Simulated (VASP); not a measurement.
Set up this calculation in VASP 6.6.1, as the native input.

```yaml
Task: single point
Functional: LDA
Potentials_or_basis: VASP PAW LDA potentials, release 64 (C, H)
Cutoff: 520 eV
k_mesh: 7 × 7 × 1
Occupations: gaussian, width 0.05 eV
Spin: no spin polarisation
Dipole_correction: no
Further_INCAR_settings: ALGO = Normal; EDIFF = 1e-06; NBANDS = 23; NELMDL = -8
```

The structure of HC3 lies in POSCAR:

```
HC3
1.0
    3.6960000000     -2.1338865949      0.0000000000
    0.0000000000      4.2677731898      0.0000000000
    0.0000000000      0.0000000000     20.0000000000
C H
6 2
Direct
    0.0000000000      0.0000000000      0.3000000000
    0.3333333333      0.3333333333      0.3000000000
    0.6666666667      0.3333333334      0.3000000000
    0.0000000000      0.6666666667      0.3000000000
    0.3333333333      0.6666666667      0.3000000000
    0.6666666667      0.0000000000      0.3000000000
    0.0000000000      0.4233131184      0.4338213987
    0.0000000000      0.2433535483      0.4338213987
```

One way to write it, as run:

INCAR

```
SYSTEM = HC3
PREC = Accurate
ENCUT = 520
EDIFF = 1E-6
ISMEAR = 0
SIGMA = 0.05
LREAL = .FALSE.
LASPH = .TRUE.
NELM = 120
ALGO = Normal
ISIF = 2
LWAVE = .FALSE.
LCHARG = .FALSE.
GGA = CA
NBANDS = 23
GGA_COMPAT = .FALSE.
NELMDL = -8
```

KPOINTS

```
regular mesh
0
G
  7 7 1
  0 0 0
```

Potentials or basis: VASP PAW LDA potentials, release 64 (C, H).

Run with:

```console
$ cat potpaw_LDA.64/C/POTCAR potpaw_LDA.64/H/POTCAR > POTCAR
$ mpirun -np 1 vasp_std > vasp.out
```

It gave:

* Largest force: 0.076 eV/Å
* Band gap on the k mesh: 0.01 eV

Caveat: the smearing spreads over this small gap; there is no dipole correction, which matters where the two faces differ.

Wall time 4.5 min on 1 thread of Intel Xeon 8481C (shared host), peak memory 0.34 GiB.
